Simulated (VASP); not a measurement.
# SiO2 (P1) in VASP: notebook, part 2 of 2

VASP 6.6.1.

## Step 3: Single point, PBE (atoms displaced along several vibrational modes)

Input file INCAR:

```
PREC = Accurate ; ENCUT = 600
EDIFF = 1E-6 ; ISMEAR = 0
SIGMA = 0.05 ; LREAL = False
LASPH = True ; NELM = 120
ALGO = Normal ; ISIF = 2
LWAVE = False ; LCHARG = True
GGA = PE ; LELF = True
LVHAR = True ; NBANDS = 34
GGA_COMPAT = False
```

Input file KPOINTS:

```
Automatic mesh
0
Gamma
  6 6 4
```

Input file POSCAR:

```
SiO2
1.0
    5.0216032327      0.0000000000      0.0000000000
   -2.5108016163      4.3488359672      0.0000000000
    0.0000000000      0.0000000000      5.5097042161
Si O
3 6
Direct
    0.4830720974      0.0088710129      0.3316725892
    0.0000674786      0.4693184413      0.6545676957
    0.5136921496      0.5224956839      0.0137597151
    0.4164632745      0.2690284190      0.2268884108
    0.7690564970      0.1611645559      0.5120046610
    0.8321188668      0.5649889848      0.8772626398
    0.2438821555      0.3833594876      0.7949295338
    0.1871742617      0.7700847968      0.4828449817
    0.5568666039      0.8501710491      0.1060697729
```

Potentials or basis: VASP PAW PBE potentials, release 64 (Si, O).

Command:

```console
$ cat potpaw_PBE.64/Si/POTCAR potpaw_PBE.64/O/POTCAR > POTCAR
$ mpirun -np 1 vasp_std > vasp.out
```

OUTCAR:

```text
PREC = Accurate
   ENCUT = 600
   EDIFF = 1E-6
   ISMEAR = 0
   LREAL = False
   LASPH = True
   NELM = 120
   ISIF = 2
   GGA = PE

 ion  position               nearest neighbor table
   1  0.483  0.009  0.332-   5 1.59   8 1.60   4 1.61   9 1.62   2 3.04   3 3.06   3 3.07   2 3.13

   2  0.000  0.469  0.655-   5 1.60   8 1.62   7 1.68   6 1.69   1 3.04   1 3.13
   3  0.514  0.522  0.014-   4 1.62   9 1.63   6 1.68   7 1.68   1 3.06   1 3.07
   4  0.416  0.269  0.227-   1 1.61   3 1.62
   5  0.769  0.161  0.512-   1 1.59   2 1.60
   6  0.832  0.565  0.877-   3 1.68   2 1.69
   7  0.244  0.383  0.795-   2 1.68   3 1.68
   8  0.187  0.770  0.483-   1 1.60   2 1.62
   9  0.557  0.850  0.106-   1 1.62   3 1.63

  LATTYP: Found a hexagonal cell.
 ALAT       =     5.0216032327
 C/A-ratio  =     1.0972002288

  Lattice vectors:

 A1 = (   5.0216032327,   0.0000000000,   0.0000000000)
 A2 = (  -2.5108016163,   4.3488359672,   0.0000000000)
 A3 = (   0.0000000000,   0.0000000000,   5.5097042161)

Analysis of symmetry for initial positions (statically):
=====================================================================
 Subroutine PRICEL returns:
 Original cell was already a primitive cell.

 Routine SETGRP: Setting up the symmetry group for a
 hexagonal supercell.

 Subroutine GETGRP returns: Found  1 space group operations
 (whereof  1 operations were pure point group operations)
 out of a pool of 24 trial point group operations.

The static configuration has the point symmetry C_1 .

Analysis of symmetry for dynamics (positions and initial velocities):
=====================================================================
 Subroutine PRICEL returns:
 Original cell was already a primitive cell.

 Routine SETGRP: Setting up the symmetry group for a
 hexagonal supercell.

 Subroutine GETGRP returns: Found  1 space group operations
[... 142 lines left out ...]
   GGA     = PE    functional components
   LHFCALC =     F    Hartree Fock is set to
   AEXX    =    0.0000 exact exchange contribution
   IVDW    =     0    specifies the selected vdW correction
   LEPSILON=     F    determine dielectric tensor
   LRPA    =     F    only Hartree local field effects (RPA)
 non-spin polarized calculation
 Gauss-broadening in eV      SIGMA  =   0.05
  energy-cutoff  :      600.00
  volume of cell :      120.32
 maximum number of plane-waves:      4044
   NGX = 21   NGY = 21   NGZ = 23

 number of electron      47.9999992 magnetization

 Free energy of the ion-electron system (eV)
  ---------------------------------------------------
  ext. energy  EPLUGINS =         0.00000000
  ---------------------------------------------------
  free energy    TOTEN  =       -70.79779152 eV

  energy without entropy =      -70.79779152  energy(sigma->0) =      -70.79779152

 E-fermi :   1.2247     XC(G=0):  -8.9165

 val. band max:        0.9395553950   @ k =   0.0000   0.5000   0.0000
 cond. band min:       6.1474446500   @ k =   0.0000   0.0000   0.0000
 fundamental gap:      5.2078892550
 Fermi energy:         1.2247163958

 k-point     1 :       0.0000    0.0000    0.0000
  band No.  band energies     occupation
      1     -18.7151      2.00000
      2     -17.4506      2.00000
      3     -16.8808      2.00000
      4     -16.8537      2.00000
      5     -16.6567      2.00000
      6     -15.7874      2.00000
[... 877 lines left out ...]
     33      12.5237      0.00000
     34      13.0273      0.00000

 [... further k-points ...]

------------------------ aborting loop because EDIFF is reached ----------------------------------------

  FORCE on cell =-STRESS in cart. coord.  units (eV):
  Direction    XX          YY          ZZ          XY          YZ          ZX
  --------------------------------------------------------------------------------------
  -------------------------------------------------------------------------------------
  Total       -2.8090683      1.2605192     -1.4534852      1.5063682     -0.2823074      1.8200511
  in kB      -37.4049582     16.7848066    -19.3543007     20.0584795     -3.7591450     24.2354153
  external PRESSURE =     -13.3248174 kB  Pullay stress =       0.0000000 kB

 VOLUME and BASIS-vectors are now :
 -----------------------------------------------------------------------------
  energy-cutoff  :      600.00
  volume of cell :      120.32
      direct lattice vectors                 reciprocal lattice vectors
     5.021603233  0.000000000  0.000000000     0.199139588  0.114973295  0.000000000
    -2.510801616  4.348835967  0.000000000     0.000000000  0.229946590  0.000000000
     0.000000000  0.000000000  5.509704216     0.000000000  0.000000000  0.181497946

 POSITION                                       TOTAL-FORCE (eV/Angst)
 -----------------------------------------------------------------------------------
      2.40352      0.03858      1.82742        -0.422049     -0.188602     -0.363184
     -1.17803      2.04099      3.60647         0.690897      0.711083      2.910717
      1.26768      2.27225      0.07581         0.420128     -0.435866     -2.868271
      1.41584      1.16996      1.25009        -0.545967      0.690498     -0.074788
      3.45724      0.70088      2.82099         0.554516      0.317191      0.281826
      2.76000      2.45704      4.83346        -0.371626     -0.291837     -0.353395
      0.26214      1.66717      4.37983        -0.311655      0.804245      0.409566
     -0.99362      3.34897      2.66033        -0.592494     -0.980762      0.157483
      0.66175      3.69725      0.58441         0.578251     -0.625950     -0.099955
 -----------------------------------------------------------------------------------
    total drift:                                0.000280      0.000174      0.000664

  FREE ENERGIE OF THE ION-ELECTRON SYSTEM (eV)
  ---------------------------------------------------
  free  energy   TOTEN  =       -70.7977915191 eV

  energy  without entropy=      -70.7977915191  energy(sigma->0) =      -70.79779152
```

stdout:

```text
POSCAR found type information on POSCAR SiO
 POSCAR found :  2 types and       9 ions
 scaLAPACK will be used
 LDA part: xc-table for (Slater+PW92), standard interpolation
 POSCAR, INCAR and KPOINTS ok, starting setup
 FFT: planning ... GRIDC
 FFT: planning ... GRID_SOFT
 FFT: planning ... GRID
 WAVECAR not read
 entering main loop
```

It took 5.5 min on 1 thread of Oxide Virtual Turin-like, shared host; peak memory 0.4 GiB.

Results:

```
Free energy            : -70.7978 eV
Pressure               : -1.3 GPa
Largest force          : 3.075 eV/Å
Band gap on the k mesh : 5.21 eV (least direct gap 5.35 eV)
```

Forces in eV/Å, atoms in the order of the input:
```
Si  -0.422 -0.189 -0.363
Si   0.691  0.711  2.911
Si   0.420 -0.436 -2.868
O   -0.546  0.690 -0.075
O    0.555  0.317  0.282
O   -0.372 -0.292 -0.353
O   -0.312  0.804  0.410
O   -0.592 -0.981  0.157
O    0.578 -0.626 -0.100
```

Stress tensor (GPa, compression positive):
```
-3.74  2.01  2.42
 2.01  1.68 -0.38
 2.42 -0.38 -1.94
```

Levels at points of the mesh, in eV from the valence-band top:
| k point | band 20 | band 21 | band 22 | band 23 | band 24 | band 25 | band 26 | band 27 | band 28 | band 29 |
| --- | --- | --- | --- | --- | --- | --- | --- | --- | --- | --- |
| (0.00, 0.00, 0.00) | -1.37 | -1.08 | -0.85 | -0.73 | -0.14 | 5.21 | 8.36 | 8.71 | 9.06 | 9.14 |
| (0.50, 0.00, 0.00) | -1.37 | -1.18 | -0.92 | -0.47 | -0.39 | 7.19 | 8.01 | 8.97 | 9.27 | 9.88 |
| (0.00, 0.50, 0.00) | -1.54 | -1.23 | -1.00 | -0.45 | 0.00 | 7.30 | 8.37 | 8.85 | 9.00 | 9.72 |
| (0.50, 0.50, 0.00) | -1.47 | -1.16 | -0.96 | -0.38 | -0.21 | 7.31 | 8.00 | 9.10 | 9.23 | 9.66 |
| (0.00, 0.00, 0.50) | -1.58 | -1.41 | -0.64 | -0.45 | -0.01 | 6.97 | 7.17 | 8.53 | 8.81 | 9.47 |
| (0.50, 0.00, 0.50) | -1.42 | -1.17 | -0.92 | -0.71 | -0.50 | 7.64 | 8.34 | 8.80 | 9.34 | 9.65 |
| (0.00, 0.50, 0.50) | -1.54 | -1.28 | -0.81 | -0.77 | -0.04 | 7.75 | 8.70 | 8.81 | 9.15 | 9.44 |
| (0.50, 0.50, 0.50) | -1.34 | -1.03 | -0.75 | -0.73 | -0.56 | 7.92 | 8.15 | 8.84 | 9.14 | 9.46 |

Caveat: the cell differs from its parent crystal (atoms displaced along several vibrational modes); the stress differs along the axes, from -4 to 2 GPa; forces of over 1 eV/Å act on the atoms, so gaps and moduli don't describe the material at rest.
